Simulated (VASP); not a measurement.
# B2C in VASP: further runs

Runs on B2C. Level: PBE. Tasks: relaxation of cell and atoms, single point.

All numbers are computed with VASP 6.6.1; they aren't measurements. Logs are shortened: lines on timing, memory, paths and dates and some standing lists are left out, and cuts for length are marked.

### Step 1. The cell of the first run

The structure is hexagonal, space group P-6m2 (No. 187). The conventional cell has a = 2.624 Å, b = 2.624 Å, c = 3.329 Å, α = 90.00°, β = 90.00°, γ = 120.00°. B (site symmetry 3m) has 2 B at 1.63 to 1.70 Å and 3 C at 1.72 Å within 2.2 Å. Within 2.3 Å of C (site symmetry -6m2) lie 6 B at 1.72 Å.

The cell was generated, and may not be a known phase.

### Step 2. Relaxation of cell and atoms, PBE

INCAR reads:

```
  PREC = Accurate
  ENCUT = 600
  EDIFF = 1E-6
  ISMEAR = 0
  SIGMA = 0.1
  LREAL = False
  LASPH = True
  NELM = 100
  ALGO = Normal
  ISIF = 3
  LWAVE = False
  LCHARG = False
  GGA = PE
  IBRION = 2
  NSW = 100
  EDIFFG = -0.01
```

KPOINTS reads:

```
regular mesh
0
Gamma
  18 18 10
```

POSCAR reads:

```
B2C
1.0
    2.6244497575      0.0000000000      0.0000000000
   -1.3122248787      2.2728401609      0.0000000000
    0.0000000000      0.0000000000      3.3288020710
B C
2 1
Direct
    0.0000000000      0.0000000000      0.7452180371
    0.0000000000      0.0000000000      0.2547819629
    0.3333333333      0.6666666667      0.5000000000
```

Potentials or basis: VASP PAW PBE potentials, release 64 (B, C).

Run with:

```bash
$ cat potpaw_PBE.64/B/POTCAR potpaw_PBE.64/C/POTCAR > POTCAR
$ mpirun -np 1 vasp_std > vasp.out
```

OUTCAR:

```text
PREC = Accurate
   ENCUT = 600
   EDIFF = 1E-6
   ISMEAR = 0
   LREAL = False
   LASPH = True
   NELM = 100
   ISIF = 3
   GGA = PE
   IBRION = 2
   NSW = 100
   EDIFFG = -0.01

 ion  position               nearest neighbor table
   1  0.000  0.000  0.745-   2 1.63   2 1.70   3 1.72   3 1.72   3 1.72
   2  0.000  0.000  0.255-   1 1.63   1 1.70   3 1.72   3 1.72   3 1.72
   3  0.333  0.667  0.500-   1 1.72   2 1.72   1 1.72   2 1.72   1 1.72   2 1.72

  LATTYP: Found a hexagonal cell.
 ALAT       =     2.6244497575
 C/A-ratio  =     1.2683809478

  Lattice vectors:

 A1 = (   2.6244497575,   0.0000000000,   0.0000000000)
 A2 = (  -1.3122248787,   2.2728401609,   0.0000000000)
 A3 = (   0.0000000000,   0.0000000000,   3.3288020710)

Analysis of symmetry for initial positions (statically):
=====================================================================
 Subroutine PRICEL returns:
 Original cell was already a primitive cell.

 Routine SETGRP: Setting up the symmetry group for a
 hexagonal supercell.

 Subroutine GETGRP returns: Found 12 space group operations
 (whereof 12 operations were pure point group operations)
 out of a pool of 24 trial point group operations.

The static configuration has the point symmetry D_3h.

Analysis of symmetry for dynamics (positions and initial velocities):
=====================================================================
 Subroutine PRICEL returns:
 Original cell was already a primitive cell.

 Routine SETGRP: Setting up the symmetry group for a
 hexagonal supercell.

 Subroutine GETGRP returns: Found 12 space group operations
 (whereof 12 operations were pure point group operations)
 out of a pool of 24 trial point group operations.

The dynamic configuration has the point symmetry D_3h.

 Subroutine INISYM returns: Found 12 space group operations
 (whereof 12 operations are pure point group operations),
 and found     1 'primitive' translations

----------------------------------------------------------------------------------------

                                     Primitive cell

  volume of cell :      19.8562

  direct lattice vectors                    reciprocal lattice vectors
     2.624449757  0.000000000  0.000000000     0.381032251  0.219989073  0.000000000
    -1.312224879  2.272840161  0.000000000     0.000000000  0.439978146  0.000000000
     0.000000000  0.000000000  3.328802071     0.000000000  0.000000000  0.300408369

  length of vectors
     2.624449757  2.624449757  3.328802071     0.439978146  0.439978146  0.300408369

  position of ions in fractional coordinates (direct lattice)
     0.000000000  0.000000000  0.745218037
     0.000000000  0.000000000  0.254781963
     0.333333333  0.666666667  0.500000000

  ion indices of the primitive-cell ions
   primitive index   ion index
                 1           1
                 2           2
                 3           3

----------------------------------------------------------------------------------------

 KPOINTS: regular mesh

Automatic generation of k-mesh.
 Grid dimensions read from file:
 generate k-points for:   18   18   10

 Generating k-lattice:

  Cartesian coordinates                     Fractional coordinates (reciprocal lattice)
     0.021168458  0.012221615  0.000000000     0.055555556  0.000000000  0.000000000
     0.000000000  0.024443230  0.000000000     0.000000000  0.055555556  0.000000000
     0.000000000  0.000000000  0.030040837     0.000000000  0.000000000  0.100000000

  Length of vectors
     0.024443230  0.024443230  0.030040837

  Shift w.r.t. Gamma in fractional coordinates (k-lattice)
     0.000000000  0.000000000  0.000000000

 Subroutine IBZKPT returns following result:
 ===========================================

 Found    222 irreducible k-points:

 Following reciprocal coordinates:
            Coordinates               Weight
  0.000000  0.000000  0.000000      1.000000
  0.055556 -0.000000  0.000000      6.000000
  0.111111 -0.000000  0.000000      6.000000
  0.166667 -0.000000  0.000000      6.000000
  0.222222 -0.000000  0.000000      6.000000
  0.277778 -0.000000  0.000000      6.000000
[... 16 lines left out ...]
  0.333333  0.111111  0.000000     12.000000
  0.388889  0.111111  0.000000     12.000000
 [... further k-points ...]
   k-points           NKPTS =    222   k-points in BZ     NKDIM =    222   number of bands    NBANDS=      9
   number of dos      NEDOS =    301   number of ions     NIONS =      3
   total plane-waves  NPLWV =  16128
   dimension x,y,z NGX =    24 NGY =   24 NGZ =   28
   dimension x,y,z NGXF=    48 NGYF=   48 NGZF=   56
   ions per type =               2   1
   NGX,Y,Z   is equivalent  to a cutoff of  15.20, 15.20, 13.98 a.u.
   NGXF,Y,Z  is equivalent  to a cutoff of  30.41, 30.41, 27.97 a.u.
 SYSTEM =  unknown system
   PREC   = accura    normal or accurate (medium, high low for compatibility)
   ISTART =      0    job   : 0-new  1-cont  2-samecut
   ICHARG =      2    charge: 1-file 2-atom 10-const
   ISPIN  =      1    spin polarized calculation?
   LNONCOLLINEAR =      F non collinear calculations
   LSORBIT =      F    spin-orbit coupling
   LASPH  =      T    aspherical Exc in radial PAW
   ENCUT  =  600.0 eV  44.10 Ry    6.64 a.u.   5.24  5.24  6.65*2*pi/ulx,y,z
   NELM   =    100;   NELMIN=  2; NELMDL= -5     # of ELM steps
   EDIFF  = 0.1E-05   stopping-criterion for ELM
   LREAL  =      F    real-space projection
   EDIFFG = -.1E-01   stopping-criterion for IOM
   NSW    =    100    number of steps for IOM
   IBRION =      2    ionic relax: 0-MD 1-quasi-New 2-CG
   NFREE  =      1    steps in history (QN), initial steepest desc. (CG)
   ISIF   =      3    stress and relaxation
   ISYM   =      2    0-nonsym 1-usesym 2-fastsym
   POTIM  = 0.5000    time-step for ionic-motion
   TEBEG  =    0.0;   TEEND  =   0.0 temperature during run
   PSTRESS=    0.0 pullay stress
   NELECT =      10.0000    total number of electrons
   NUPDOWN=      -1.0000    fix difference up-down
   EMIN   =  10.00;   EMAX   =-10.00  energy-range for DOS
   EFERMI =   0.00;   METHOD = LEGACY
   ISMEAR =     0;   SIGMA  =   0.10  broadening in eV -4-tet -1-fermi 0-gaus
   EFERMI_NEDOS =   21; number of points for ismear=-14 and -15
   IALGO  =     38    algorithm
   IMIX   =      4    mixing-type and parameters
     AMIX     =   0.40;   BMIX     =  1.00
     AMIX_MAG =   1.60;   BMIX_MAG =  1.00
  volume/ion in A,a.u.               =       6.62        44.67
  Fermi-wavevector in a.u.,A,eV,Ry     =   1.302496  2.461361 23.082233  1.696496
  Thomas-Fermi vector in A             =   2.433560
   LORBIT       =      0    0 simple, 1 ext, 2 COOP (PROOUT), +10 PAW based schemes
   GGA     = PE    functional components
   LHFCALC =     F    Hartree Fock is set to
   AEXX    =    0.0000 exact exchange contribution
   IVDW    =     0    specifies the selected vdW correction
   LEPSILON=     F    determine dielectric tensor
   LRPA    =     F    only Hartree local field effects (RPA)
 conjugate gradient relaxation of ions
 non-spin polarized calculation
 Gauss-broadening in eV      SIGMA  =   0.10
  energy-cutoff  :      600.00
  volume of cell :       19.86
 maximum number of plane-waves:       680
 NGX is ok and might be reduce to    24

--------------------------------------- Ionic step        1  -------------------------------------------

 number of electron      10.0000000 magnetization

 number of electron       9.9999999 magnetization

 Free energy of the ion-electron system (eV)
  ---------------------------------------------------
  ext. energy  EPLUGINS =         0.00000000
  ---------------------------------------------------
  free energy    TOTEN  =       -21.56581856 eV

  energy without entropy =      -21.56523811  energy(sigma->0) =      -21.56552834

------------------------ aborting loop because EDIFF is reached ----------------------------------------

  FORCE on cell =-STRESS in cart. coord.  units (eV):
  Direction    XX          YY          ZZ          XY          YZ          ZX
  --------------------------------------------------------------------------------------
  -------------------------------------------------------------------------------------
  Total       -0.0516563     -0.0516563      0.0770245     -0.0000000      0.0000000      0.0000000
  in kB       -4.1681042     -4.1681042      6.2150477     -0.0000000      0.0000000      0.0000000
  external PRESSURE =      -0.7070536 kB  Pullay stress =       0.0000000 kB
[... 133 lines left out ...]
  energy  without entropy=      -21.5652688825  energy(sigma->0) =      -21.56556036

--------------------------------------- Ionic step        5  -------------------------------------------

 number of electron       9.9999999 magnetization

 Free energy of the ion-electron system (eV)
  ---------------------------------------------------
  ext. energy  EPLUGINS =         0.00000000
  ---------------------------------------------------
  free energy    TOTEN  =       -21.56586885 eV

  energy without entropy =      -21.56528543  energy(sigma->0) =      -21.56557714

 E-fermi :   7.7423     XC(G=0): -12.2277

 val. band max:        7.7419614616   @ k =   0.1667   0.0556   0.4000
 cond. band min:       7.8745845069   @ k =   0.1111   0.1111   0.4000
 fundamental gap:      0.1326230452
 Fermi energy:         7.7422790815

 k-point     1 :       0.0000    0.0000    0.0000
  band No.  band energies     occupation
      1     -11.0593      2.00000
      2       0.5094      2.00000
      3       1.6627      2.00000
      4       6.2283      2.00000
      5       6.2283      2.00000
      6      13.8419      0.00000
      7      13.8419      0.00000
      8      15.5868      0.00000
      9      18.3222      0.00000
[... 265 lines left out ...]
 k-point    24 :       0.3889    0.1111    0.0000
  band No.  band energies     occupation
      1      -6.6128      2.00000
      2      -3.7751      2.00000
      3       1.7871      2.00000
      4       3.4551      2.00000
      5       4.0566      2.00000
      6      11.9404      0.00000
      7      11.9771      0.00000
      8      15.1527      0.00000
      9      15.4807      0.00000

 [... further k-points ...]

------------------------ aborting loop because EDIFF is reached ----------------------------------------

  FORCE on cell =-STRESS in cart. coord.  units (eV):
  Direction    XX          YY          ZZ          XY          YZ          ZX
  --------------------------------------------------------------------------------------
  -------------------------------------------------------------------------------------
  Total       -0.0014320     -0.0014320     -0.0039507     -0.0000000     -0.0000000     -0.0000000
  in kB       -0.1155900     -0.1155900     -0.3189080     -0.0000000     -0.0000000     -0.0000000
  external PRESSURE =      -0.1833626 kB  Pullay stress =       0.0000000 kB
[... 18 lines left out ...]
  FREE ENERGIE OF THE ION-ELECTRON SYSTEM (eV)
  ---------------------------------------------------
  free  energy   TOTEN  =       -21.5658688513 eV

  energy  without entropy=      -21.5652854255  energy(sigma->0) =      -21.56557714

 reached required accuracy - stopping structural energy minimisation
```

Run time: 3.2 min. Hardware: 1 thread of AMD EPYC 7R43 (Zen 3), shared host; peak memory 0.14 GiB.

What came out:

- Free energy: -21.5659 eV
- Relaxed volume: 6.62 Å³/atom
- Relaxed cell: a = 2.623 Å, b = 2.623 Å, c = 3.331 Å, α = 90.00°, β = 90.00°, γ = 120.00°
- Space group after relaxing (to 0.1 Å): P-6m2 (No. 187)
- Energy gained by relaxing: 0.0 meV/atom
- Ionic steps: 5
- Pressure after relaxing: 0.0 GPa
- Band gap on the k mesh: zero (bands 5 and 6 overlap by 3.76 eV)

Final structure:
```
CELL_PARAMETERS angstrom
2.62313 0.00000 0.00000
-1.31156 2.27169 0.00000
0.00000 0.00000 3.33082
ATOMIC_POSITIONS crystal
B 0.00000 0.00000 0.74524
B 0.00000 0.00000 0.25476
C 0.33333 0.66667 0.50000
```

Levels at points of the mesh, in eV from the Fermi level:
| k point | band 1 | band 2 | band 3 | band 4 | band 5 | band 6 | band 7 | band 8 | band 9 |
| --- | --- | --- | --- | --- | --- | --- | --- | --- | --- |
| (0.00, 0.00, 0.00) | -18.80 | -7.23 | -6.08 | -1.51 | -1.51 | 6.10 | 6.10 | 7.84 | 10.58 |
| (0.50, 0.00, 0.00) | -13.94 | -12.40 | -4.79 | -4.33 | -3.68 | 3.19 | 4.01 | 6.41 | 8.34 |
| (0.00, 0.00, 0.50) | -17.99 | -12.20 | -0.92 | -0.92 | 1.93 | 5.77 | 6.53 | 6.53 | 7.79 |
| (0.50, 0.00, 0.50) | -13.26 | -11.61 | -7.42 | -5.60 | -4.05 | 3.86 | 4.65 | 5.67 | 13.73 |

### Step 3. Single point, PBE

INCAR reads:

```
PREC     = Accurate       # precision mode
ENCUT    = 520            # plane-wave cutoff, eV
EDIFF    = 1E-6           # SCF threshold, eV
ISMEAR   = 0              # smearing method
SIGMA    = 0.1            # smearing width, eV
LREAL    = False          # projectors in reciprocal space
LASPH    = True           # aspherical terms in the spheres
NELM     = 60             # most SCF steps
ALGO     = Normal         # electronic algorithm
ISIF     = 2              # what is computed and relaxed
LWAVE    = False          # write WAVECAR
LCHARG   = False          # write CHGCAR
GGA      = PE             # functional
NBANDS   = 12             # bands
```

KPOINTS is that of step 2.

POSCAR reads:

```
B2C
1.0
    2.6232998224      0.0000000000      0.0000000000
   -1.3116499112      2.2718442880      0.0000000000
    0.0000000000      0.0000000000      3.3313018529
B C
2 1
Direct
    0.0000000000      0.0000000000      0.7451688345
    0.0000000000      0.0000000000      0.2548311655
    0.3333333333      0.6666666667      0.5000000000
```

Potentials or basis: VASP PAW PBE potentials, release 64 (B, C).

Run with:

```bash
$ cat potpaw_PBE.64/B/POTCAR potpaw_PBE.64/C/POTCAR > POTCAR
$ mpirun -np 1 vasp_std > vasp.out
```

Run time: 29 s. Hardware: 1 thread of Intel Xeon 8481C, shared host; peak memory 0.16 GiB.

It converged, with:

```
Free energy            : -21.5627 eV
Pressure               : 0.1 GPa
Largest force          : 0.020 eV/Å
Band gap on the k mesh : zero (bands 5 and 6 overlap by 3.76 eV)
```

Forces in eV/Å, atoms in the order of the input:
```
B    0.000  0.000  0.020
B    0.000  0.000 -0.020
C    0.000  0.000  0.000
```

Levels at points of the mesh, in eV from the Fermi level:
```tsv
k point	band 2	band 3	band 4	band 5	band 6	band 7	band 8	band 9
(0.00, 0.00, 0.00)	-7.23	-6.08	-1.52	-1.52	6.10	6.10	7.84	10.58
(0.50, 0.00, 0.00)	-12.40	-4.80	-4.33	-3.68	3.19	4.00	6.41	8.33
(0.00, 0.00, 0.50)	-12.20	-0.93	-0.93	1.93	5.76	6.53	6.53	7.78
(0.50, 0.00, 0.50)	-11.62	-7.42	-5.60	-4.05	3.86	4.64	5.67	13.72
```

### Step 4. Single point, PBE

INCAR reads:

```
SYSTEM = B2C
PREC     = Accurate       ! precision mode
ENCUT    = 520            ! plane-wave cutoff, eV
EDIFF    = 1E-6           ! SCF threshold, eV
ISMEAR   = 0              ! smearing method
SIGMA    = 0.2            ! smearing width, eV
LREAL    = .False.        ! projectors in reciprocal space
LASPH    = .True.         ! aspherical terms in the spheres
NELM     = 80             ! most SCF steps
ALGO     = Normal         ! electronic algorithm
ISIF     = 2              ! what is computed and relaxed
LWAVE    = .False.        ! write WAVECAR
LCHARG   = .True.         ! write CHGCAR
GGA      = PE             ! functional
LELF     = .True.         ! ELF
LVHAR    = .True.       
NBANDS   = 12             ! bands
```

KPOINTS reads:

```
Automatic mesh
0
Gamma
  7 7 6
  0 0 0
```

POSCAR reads:

```
B2C
1.0
    2.6244497575     -0.0000000025      0.0000000000
   -1.3122248766      2.2728401622      0.0000000000
    0.0000000000      0.0000000000      3.3288020710
B C
2 1
Direct
    0.0000000000      0.0000000000      0.9421993120
    0.0000000000      0.0000000000      0.4517409131
    0.3333333333      0.6666666667      0.6969812749
```

Run with:

```bash
$ cat potpaw_PBE.64/B/POTCAR potpaw_PBE.64/C/POTCAR > POTCAR
$ mpirun -np 1 vasp_std > vasp.out
```

Wall time 5.5 s (1 thread of Intel Xeon 8481C, shared host); peak memory 0.13 GiB.

Results (log left out):

* Free energy: -21.5523 eV
* Pressure: 0.1 GPa
* Largest force: 0.034 eV/Å
* Band gap on the k mesh: zero (bands 5 and 6 overlap by 3.13 eV)

Forces in eV/Å, atoms in the order of the input:
```
B    0.000  0.000  0.034
B    0.000  0.000 -0.033
C    0.000  0.000 -0.001
```

Levels at points of the mesh, in eV from the Fermi level:
| k point | band 1 | band 2 | band 3 | band 4 | band 5 | band 6 | band 7 | band 8 | band 9 | band 10 |
| --- | --- | --- | --- | --- | --- | --- | --- | --- | --- | --- |
| (0.00, 0.00, 0.00) | -18.59 | -7.02 | -5.85 | -1.32 | -1.32 | 6.29 | 6.29 | 8.02 | 10.79 | 10.79 |
| (0.00, 0.00, 0.50) | -17.77 | -11.99 | -0.72 | -0.72 | 2.15 | 5.97 | 6.72 | 6.72 | 7.99 | 7.99 |

Caveat: the k points lie up to 0.39 Å⁻¹ apart, too coarse for converged energies and pressures of a metal.

### Step 5. Single point, PBE, collinear spin

INCAR reads:

```
ALGO     = Normal         # electronic algorithm
EDIFF    = 1E-6           # SCF threshold, eV
ENCUT    = 520            # plane-wave cutoff, eV
GGA      = PE             # functional
ISIF     = 2              # what is computed and relaxed
ISMEAR   = 0              # smearing method
ISPIN    = 2              # spin polarisation
LASPH    = T              # aspherical terms in the spheres
LCHARG   = F              # write CHGCAR
LORBIT   = 11             # projections on sites
LREAL    = F              # projectors in reciprocal space
LWAVE    = F              # write WAVECAR
MAGMOM   = 0 0 1          # initial moments
NBANDS   = 16             # bands
NELM     = 150            # most SCF steps
PREC     = Accurate       # precision mode
SIGMA    = 0.1            # smearing width, eV
```

KPOINTS reads:

```
k-points
0
Gamma
  6 6 6
```

POSCAR reads:

```
B2C
1.0
    2.6244497575      0.0000000000      0.0000000000
   -1.3122248787      2.2728401609      0.0000000000
    0.0000000000      0.0000000000      3.3288020710
B C
2 1
Direct
    0.0000000000      0.0000000000      0.7452180371
    0.0000000000      0.0000000000      0.2547819629
    0.3333333333      0.6666666667      0.5000000000
```

Run with:

```bash
$ cat potpaw_PBE.64/B/POTCAR potpaw_PBE.64/C/POTCAR > POTCAR
$ mpirun -np 1 vasp_std > vasp.out
```

Run time: 8.2 s. Hardware: 1 thread of Intel Xeon 8481C, shared host; peak memory 0.14 GiB.

The run converged. Its results:

```
Free energy                                           : -21.5476 eV
Pressure                                              : 0.5 GPa
Largest force                                         : 0.025 eV/Å
Band gap on the k mesh                                : zero (filled and empty bands overlap)
Net moment                                            : 0.00 μB per cell
Valence electrons inside the program's atomic spheres : B 2.00; C 2.52
```

Forces on the atoms (eV/Å):
```
B    0.000  0.000 -0.025
B    0.000  0.000  0.025
C    0.000  0.000  0.000
```

Stress tensor (GPa, compression positive):
```
-1.09  0.00  0.00
 0.00 -1.09  0.00
 0.00  0.00  3.76
```

Levels at points of the mesh, in eV from the Fermi level:
Spin up:
| k point | band 3 | band 4 | band 5 | band 6 | band 7 | band 8 |
| --- | --- | --- | --- | --- | --- | --- |
| (0.00, 0.00, 0.00) | -6.62 | -2.08 | -2.08 | 5.52 | 5.52 | 7.26 |
| (0.50, 0.00, 0.00) | -5.36 | -4.90 | -4.23 | 2.62 | 3.45 | 5.84 |
| (0.00, 0.00, 0.50) | -1.48 | -1.48 | 1.38 | 5.20 | 5.94 | 5.94 |
| (0.50, 0.00, 0.50) | -7.99 | -6.18 | -4.61 | 3.28 | 4.07 | 5.11 |
Spin down:
```csv
k point,band 2,band 3,band 4,band 5,band 6,band 7,band 8,band 9
"(0.00, 0.00, 0.00)",-7.80,-6.62,-2.08,-2.08,5.52,5.52,7.26,10.01
"(0.50, 0.00, 0.00)",-12.96,-5.36,-4.90,-4.23,2.62,3.45,5.84,7.77
"(0.00, 0.00, 0.50)",-12.77,-1.48,-1.48,1.38,5.20,5.94,5.94,7.21
"(0.50, 0.00, 0.50)",-12.17,-7.99,-6.18,-4.61,3.28,4.07,5.11,13.17
```

Caveat: the k points lie up to 0.46 Å⁻¹ apart, too coarse for converged energies and pressures of a metal.

(Part 1 of 2 ends here.)

The gap in the log of VASP goes by the Fermi energy; the results here count the filled bands.